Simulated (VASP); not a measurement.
# BeS in VASP: notebook

The runs below take BeS through single point, with PBE.

Everything below comes from runs of VASP 6.6.1. Logs are shortened: lines on timing, memory, paths and dates and some standing lists are left out, and cuts for length are marked.

### 1 The cell of the first run

It takes space group F-43m (No. 216, cubic). Conventional cell: a = 4.850 Å, b = 4.850 Å, c = 4.850 Å, α = 90.00°, β = 90.00°, γ = 90.00°. Within 2.8 Å of Be (site symmetry -43m) lie 4 S at 2.10 Å. S (site symmetry -43m) has 4 Be at 2.10 Å within 2.8 Å.

### 2 Single point, PBE

Input file INCAR:

```
SYSTEM = BeS
PREC = Accurate
ENCUT = 520
EDIFF = 1E-6
ISMEAR = 0
SIGMA = 0.01
LREAL = .FALSE.
LASPH = .TRUE.
NELM = 80
ALGO = Normal
ISIF = 2
LWAVE = .FALSE.
LCHARG = .FALSE.
GGA = PE
NBANDS = 11
```

Input file KPOINTS:

```
regular mesh
0
G
  8 8 8
  0 0 0
```

Input file POSCAR:

```
BeS
1.0
    0.0000000000      2.4250000000      2.4250000000
    2.4250000000      0.0000000000      2.4250000000
    2.4250000000      2.4250000000      0.0000000000
Be S
1 1
Direct
    0.0000000000      0.0000000000      0.0000000000
    0.2500000000      0.2500000000      0.2500000000
```

Potentials or basis: VASP PAW PBE potentials, release 64 (Be, S).

Started as:

```sh
$ cat potpaw_PBE.64/Be/POTCAR potpaw_PBE.64/S/POTCAR > POTCAR
$ mpirun -np 1 vasp_std > vasp.out
```

OUTCAR:

```text
SYSTEM = BeS
   PREC = Accurate
   ENCUT = 520
   EDIFF = 1E-6
   ISMEAR = 0
   LREAL = .FALSE.
   LASPH = .TRUE.
   NELM = 80
   ISIF = 2
   GGA = PE

 ion  position               nearest neighbor table
   1  0.000  0.000  0.000-   2 2.10   2 2.10   2 2.10   2 2.10
   2  0.250  0.250  0.250-   1 2.10   1 2.10   1 2.10   1 2.10

  LATTYP: Found a face centered cubic cell.
 ALAT       =     4.8500000000

  Lattice vectors:

 A1 = (   0.0000000000,   2.4250000000,   2.4250000000)
 A2 = (   2.4250000000,   0.0000000000,   2.4250000000)
 A3 = (   2.4250000000,   2.4250000000,   0.0000000000)

Analysis of symmetry for initial positions (statically):
=====================================================================
 Subroutine PRICEL returns:
 Original cell was already a primitive cell.

 Routine SETGRP: Setting up the symmetry group for a
 face centered cubic supercell.

 Subroutine GETGRP returns: Found 24 space group operations
 (whereof 24 operations were pure point group operations)
 out of a pool of 48 trial point group operations.

The static configuration has the point symmetry T_d .

Analysis of symmetry for dynamics (positions and initial velocities):
=====================================================================
 Subroutine PRICEL returns:
 Original cell was already a primitive cell.

 Routine SETGRP: Setting up the symmetry group for a
 face centered cubic supercell.

 Subroutine GETGRP returns: Found 24 space group operations
 (whereof 24 operations were pure point group operations)
 out of a pool of 48 trial point group operations.

The dynamic configuration has the point symmetry T_d .

 Subroutine INISYM returns: Found 24 space group operations
 (whereof 24 operations are pure point group operations),
 and found     1 'primitive' translations

----------------------------------------------------------------------------------------

                                     Primitive cell

  volume of cell :      28.5210

  direct lattice vectors                    reciprocal lattice vectors
     0.000000000  2.425000000  2.425000000    -0.206185567  0.206185567  0.206185567
     2.425000000  0.000000000  2.425000000     0.206185567 -0.206185567  0.206185567
     2.425000000  2.425000000  0.000000000     0.206185567  0.206185567 -0.206185567

  length of vectors
     3.429467889  3.429467889  3.429467889     0.357123878  0.357123878  0.357123878

  position of ions in fractional coordinates (direct lattice)
     0.000000000  0.000000000  0.000000000
     0.250000000  0.250000000  0.250000000

  ion indices of the primitive-cell ions
   primitive index   ion index
                 1           1
                 2           2

----------------------------------------------------------------------------------------

 KPOINTS: regular mesh

Automatic generation of k-mesh.
 Grid dimensions read from file:
 generate k-points for:    8    8    8

 Generating k-lattice:

  Cartesian coordinates                     Fractional coordinates (reciprocal lattice)
    -0.025773196  0.025773196  0.025773196     0.125000000  0.000000000  0.000000000
     0.025773196 -0.025773196  0.025773196     0.000000000  0.125000000  0.000000000
     0.025773196  0.025773196 -0.025773196     0.000000000  0.000000000  0.125000000

  Length of vectors
     0.044640485  0.044640485  0.044640485

  Shift w.r.t. Gamma in fractional coordinates (k-lattice)
     0.000000000  0.000000000  0.000000000

 Subroutine IBZKPT returns following result:
 ===========================================

 Found     29 irreducible k-points:

 Following reciprocal coordinates:
            Coordinates               Weight
  0.000000  0.000000  0.000000      1.000000
  0.125000  0.000000  0.000000      8.000000
  0.250000  0.000000  0.000000      8.000000
  0.375000  0.000000  0.000000      8.000000
  0.500000  0.000000  0.000000      4.000000
  0.125000  0.125000  0.000000      6.000000
[... 16 lines left out ...]
  0.500000  0.250000  0.125000     48.000000
 -0.375000  0.250000  0.125000     24.000000
 [... further k-points ...]
   k-points           NKPTS =     29   k-points in BZ     NKDIM =     29   number of bands    NBANDS=     11
   number of dos      NEDOS =    301   number of ions     NIONS =      2
   total plane-waves  NPLWV =  21952
   dimension x,y,z NGX =    28 NGY =   28 NGZ =   28
   dimension x,y,z NGXF=    56 NGYF=   56 NGZF=   56
   ions per type =               1   1
   NGX,Y,Z   is equivalent  to a cutoff of  13.57, 13.57, 13.57 a.u.
   NGXF,Y,Z  is equivalent  to a cutoff of  27.15, 27.15, 27.15 a.u.
 SYSTEM =  BeS
   PREC   = accura    normal or accurate (medium, high low for compatibility)
   ISTART =      0    job   : 0-new  1-cont  2-samecut
   ICHARG =      2    charge: 1-file 2-atom 10-const
   ISPIN  =      1    spin polarized calculation?
   LNONCOLLINEAR =      F non collinear calculations
   LSORBIT =      F    spin-orbit coupling
   LASPH  =      T    aspherical Exc in radial PAW
   ENCUT  =  520.0 eV  38.22 Ry    6.18 a.u.   6.38  6.38  6.38*2*pi/ulx,y,z
   NELM   =     80;   NELMIN=  2; NELMDL= -5     # of ELM steps
   EDIFF  = 0.1E-05   stopping-criterion for ELM
   LREAL  =      F    real-space projection
   EDIFFG = 0.1E-04   stopping-criterion for IOM
   NSW    =      0    number of steps for IOM
   IBRION =     -1    ionic relax: 0-MD 1-quasi-New 2-CG
   NFREE  =      0    steps in history (QN), initial steepest desc. (CG)
   ISIF   =      2    stress and relaxation
   ISYM   =      2    0-nonsym 1-usesym 2-fastsym
   POTIM  = 0.5000    time-step for ionic-motion
   TEBEG  =    0.0;   TEEND  =   0.0 temperature during run
   PSTRESS=    0.0 pullay stress
   NELECT =       8.0000    total number of electrons
   NUPDOWN=      -1.0000    fix difference up-down
   EMIN   =  10.00;   EMAX   =-10.00  energy-range for DOS
   EFERMI =   0.00;   METHOD = LEGACY
   ISMEAR =     0;   SIGMA  =   0.01  broadening in eV -4-tet -1-fermi 0-gaus
   EFERMI_NEDOS =   21; number of points for ismear=-14 and -15
   IALGO  =     38    algorithm
   IMIX   =      4    mixing-type and parameters
     AMIX     =   0.40;   BMIX     =  1.00
     AMIX_MAG =   1.60;   BMIX_MAG =  1.00
  volume/ion in A,a.u.               =      14.26        96.23
  Fermi-wavevector in a.u.,A,eV,Ry     =   1.071642  2.025110 15.625158  1.148417
  Thomas-Fermi vector in A             =   2.207388
   LORBIT       =      0    0 simple, 1 ext, 2 COOP (PROOUT), +10 PAW based schemes
   GGA     = PE    functional components
   LHFCALC =     F    Hartree Fock is set to
   AEXX    =    0.0000 exact exchange contribution
   IVDW    =     0    specifies the selected vdW correction
   LEPSILON=     F    determine dielectric tensor
   LRPA    =     F    only Hartree local field effects (RPA)
 non-spin polarized calculation
 Gauss-broadening in eV      SIGMA  =   0.01
  energy-cutoff  :      520.00
  volume of cell :       28.52
 maximum number of plane-waves:       778
 NGX is ok and might be reduce to    28
   NGX = 13   NGY = 13   NGZ = 13

 number of electron       7.9999999 magnetization

 Free energy of the ion-electron system (eV)
  ---------------------------------------------------
  ext. energy  EPLUGINS =         0.00000000
  ---------------------------------------------------
  free energy    TOTEN  =       -10.01098463 eV

  energy without entropy =      -10.01098463  energy(sigma->0) =      -10.01098463

 E-fermi :   4.2701     XC(G=0):  -9.7308

 val. band max:        4.1749231182   @ k =   0.0000   0.0000   0.0000
 cond. band min:       7.2857170188   @ k =   0.5000   0.5000   0.0000
 fundamental gap:      3.1107939006
 Fermi energy:         4.2700892404

 k-point     1 :       0.0000    0.0000    0.0000
  band No.  band energies     occupation
      1      -9.5179      2.00000
      2       4.1749      2.00000
      3       4.1749      2.00000
      4       4.1749      2.00000
      5       9.8447      0.00000
      6       9.8447      0.00000
      7       9.8447      0.00000
      8      10.0609      0.00000
      9      16.9887      0.00000
     10      16.9887      0.00000
     11      19.0474      0.00000

 k-point     2 :       0.1250    0.0000    0.0000
  band No.  band energies     occupation
      1      -9.3405      2.00000
      2       2.9738      2.00000
      3       3.9756      2.00000
      4       3.9756      2.00000
      5       9.7829      0.00000
      6      10.2011      0.00000
      7      10.2011      0.00000
      8      11.3390      0.00000
      9      16.3006      0.00000
     10      16.3006      0.00000
     11      18.8927      0.00000

 k-point     3 :       0.2500    0.0000    0.0000
  band No.  band energies     occupation
      1      -8.8519      2.00000
      2       0.8700      2.00000
      3       3.5781      2.00000
      4       3.5781      2.00000
      5       9.7320      0.00000
      6      10.7461      0.00000
      7      10.7461      0.00000
      8      13.4489      0.00000
      9      16.0628      0.00000
     10      16.0628      0.00000
     11      18.4410      0.00000

 k-point     4 :       0.3750    0.0000    0.0000
  band No.  band energies     occupation
      1      -8.2310      2.00000
      2      -0.8903      2.00000
      3       3.2577      2.00000
      4       3.2577      2.00000
      5       9.6782      0.00000
      6      10.8128      0.00000
      7      10.8128      0.00000
      8      14.9592      0.00000
      9      17.4175      0.00000
     10      17.4175      0.00000
     11      18.6089      0.00000
[... 239 lines left out ...]
 k-point    22 :       0.3750    0.2500    0.1250
  band No.  band energies     occupation
      1      -8.4526      2.00000
      2       0.6375      2.00000
      3       2.0292      2.00000
      4       3.0550      2.00000
      5       9.7048      0.00000
      6      11.4696      0.00000
      7      11.6866      0.00000
      8      12.7375      0.00000
      9      15.7990      0.00000
     10      18.6010      0.00000
     11      20.1353      0.00000

 k-point    23 :       0.5000    0.2500    0.1250
  band No.  band energies     occupation
      1      -7.9064      2.00000
      2      -0.5236      2.00000
      3       1.4939      2.00000
      4       2.5828      2.00000
      5      10.1770      0.00000
      6      10.9993      0.00000
      7      12.6493      0.00000
      8      13.4660      0.00000
      9      16.8182      0.00000
     10      18.5847      0.00000
     11      20.6604      0.00000

 k-point    24 :      -0.3750    0.2500    0.1250
  band No.  band energies     occupation
      1      -7.6318      2.00000
      2      -1.0787      2.00000
      3       1.3994      2.00000
      4       2.3370      2.00000
      5      10.2744      0.00000
      6      10.7664      0.00000
      7      13.3125      0.00000
      8      14.6950      0.00000
      9      15.6292      0.00000
     10      19.5026      0.00000
     11      20.1581      0.00000

 [... further k-points ...]
[... 5 lines left out ...]
  --------------------------------------------------------------------------------------
  -------------------------------------------------------------------------------------
  Total        0.2775461      0.2775461      0.2775461      0.0000000      0.0000000      0.0000000
  in kB       15.5912338     15.5912338     15.5912338      0.0000000      0.0000000      0.0000000
  external PRESSURE =      15.5912338 kB  Pullay stress =       0.0000000 kB

 VOLUME and BASIS-vectors are now :
 -----------------------------------------------------------------------------
  energy-cutoff  :      520.00
  volume of cell :       28.52
      direct lattice vectors                 reciprocal lattice vectors
     0.000000000  2.425000000  2.425000000    -0.206185567  0.206185567  0.206185567
     2.425000000  0.000000000  2.425000000     0.206185567 -0.206185567  0.206185567
     2.425000000  2.425000000  0.000000000     0.206185567  0.206185567 -0.206185567

 POSITION                                       TOTAL-FORCE (eV/Angst)
 -----------------------------------------------------------------------------------
      0.00000      0.00000      0.00000        -0.000000     -0.000000     -0.000000
      1.21250      1.21250      1.21250         0.000000      0.000000      0.000000
 -----------------------------------------------------------------------------------
    total drift:                                0.000000      0.000000      0.000000

  FREE ENERGIE OF THE ION-ELECTRON SYSTEM (eV)
  ---------------------------------------------------
  free  energy   TOTEN  =       -10.0109846337 eV

  energy  without entropy=      -10.0109846337  energy(sigma->0) =      -10.01098463
```

Wall time 21 s (1 thread of Intel Xeon 6975P-C, shared host); peak memory 0.15 GiB.

Results:

- Free energy: -10.0110 eV
- Pressure: 1.6 GPa
- Band gap on the k mesh: 3.11 eV, indirect (least direct gap 5.67 eV)

### 3 Single point, PBE

Input file INCAR:

```
ALGO = Normal
EDIFF = 1E-7
ENCUT = 520
GGA = PE
ISIF = 2
ISMEAR = 0
LASPH = T
LCHARG = F
LREAL = F
LWAVE = F
NBANDS = 11
NELM = 100
PREC = Accurate
SIGMA = 0.01
```

Input file KPOINTS:

```
k-points
0
Gamma
  8 8 8
```

POSCAR: that of step 2 with these lines changed.

```diff
@@ -8,3 +8,3 @@
 Direct
-    0.0000000000      0.0000000000      0.0000000000
+   -0.0020618557      0.0020618557      0.0020618557
     0.2500000000      0.2500000000      0.2500000000
```

Potentials or basis: VASP PAW PBE potentials, release 64 (Be, S).

Started as:

```sh
$ cat potpaw_PBE.64/Be/POTCAR potpaw_PBE.64/S/POTCAR > POTCAR
$ mpirun -np 1 vasp_std > vasp.out
```

OUTCAR:

```text
EDIFF = 1E-7
   ENCUT = 520
   GGA = PE
   ISIF = 2
   ISMEAR = 0
   LASPH = T
   LREAL = F
   NELM = 100
   PREC = Accurate

 ion  position               nearest neighbor table
   1  0.998  0.002  0.002-   2 2.09   2 2.09   2 2.11   2 2.11
   2  0.250  0.250  0.250-   1 2.09   1 2.09   1 2.11   1 2.11

  LATTYP: Found a face centered cubic cell.
 ALAT       =     4.8500000000

  Lattice vectors:

 A1 = (   0.0000000000,   2.4250000000,   2.4250000000)
[... 523 lines left out ...]
------------------------ aborting loop because EDIFF is reached ----------------------------------------

  FORCE on cell =-STRESS in cart. coord.  units (eV):
  Direction    XX          YY          ZZ          XY          YZ          ZX
  --------------------------------------------------------------------------------------
  -------------------------------------------------------------------------------------
  Total        0.2769148      0.2776597      0.2776597      0.0000000      0.0448826      0.0000000
  in kB       15.5557715     15.5976172     15.5976172      0.0000000      2.5212913      0.0000000
  external PRESSURE =      15.5836686 kB  Pullay stress =       0.0000000 kB

 VOLUME and BASIS-vectors are now :
 -----------------------------------------------------------------------------
  energy-cutoff  :      520.00
  volume of cell :       28.52
      direct lattice vectors                 reciprocal lattice vectors
     0.000000000  2.425000000  2.425000000    -0.206185567  0.206185567  0.206185567
     2.425000000  0.000000000  2.425000000     0.206185567 -0.206185567  0.206185567
     2.425000000  2.425000000  0.000000000     0.206185567  0.206185567 -0.206185567

 POSITION                                       TOTAL-FORCE (eV/Angst)
 -----------------------------------------------------------------------------------
      0.01000      2.42500      2.42500        -0.084139     -0.000000     -0.000000
      1.21250      1.21250      1.21250         0.084139      0.000000      0.000000
 -----------------------------------------------------------------------------------
    total drift:                               -0.000000      0.000000      0.000000

  FREE ENERGIE OF THE ION-ELECTRON SYSTEM (eV)
  ---------------------------------------------------
  free  energy   TOTEN  =       -10.0105640716 eV

  energy  without entropy=      -10.0105640716  energy(sigma->0) =      -10.01056407
```

OSZICAR:

```text
N       E                     dE             d eps       ncg     rms          rms(c)
DAV:   1     0.199365636396E+02    0.19937E+02   -0.39348E+03  2098   0.628E+02
DAV:   2    -0.898116522845E+01   -0.28918E+02   -0.27697E+02  2734   0.115E+02
DAV:   3    -0.101783775636E+02   -0.11972E+01   -0.11943E+01  2758   0.233E+01
DAV:   4    -0.101855313302E+02   -0.71538E-02   -0.71524E-02  2572   0.205E+00
DAV:   5    -0.101855888188E+02   -0.57489E-04   -0.57488E-04  2751   0.181E-01    0.567E+00
DAV:   6    -0.100501636389E+02    0.13543E+00   -0.11654E-01  2434   0.164E+00    0.386E+00
DAV:   7    -0.100092289918E+02    0.40935E-01   -0.11855E-01  2659   0.181E+00    0.996E-01
DAV:   8    -0.100104265987E+02   -0.11976E-02   -0.65373E-03  2656   0.416E-01    0.146E-01
DAV:   9    -0.100105188933E+02   -0.92295E-04   -0.50651E-04  2579   0.142E-01    0.296E-02
DAV:  10    -0.100105581879E+02   -0.39295E-04   -0.70881E-05  2567   0.468E-02    0.991E-03
DAV:  11    -0.100105637113E+02   -0.55234E-05   -0.17032E-05  2577   0.216E-02    0.858E-03
DAV:  12    -0.100105639734E+02   -0.26208E-06   -0.41322E-07  2574   0.456E-03    0.277E-03
DAV:  13    -0.100105641271E+02   -0.15369E-06   -0.12378E-07  2411   0.186E-03    0.326E-03
DAV:  14    -0.100105640716E+02    0.55446E-07   -0.10827E-08  1219   0.525E-04
   1 F= -.10010564E+02 E0= -.10010564E+02  d E =-.182575E-23
```

Wall time 64 s (1 thread of Intel Xeon 6975P-C, shared host); peak memory 0.16 GiB.

Results:

```
Free energy            : -10.0106 eV
Pressure               : 1.6 GPa
Largest force          : 0.084 eV/Å
Band gap on the k mesh : 3.08 eV, indirect (least direct gap 5.62 eV)
```

Forces on the atoms (eV/Å):
```
Be  -0.084  0.000  0.000
S    0.084  0.000  0.000
```
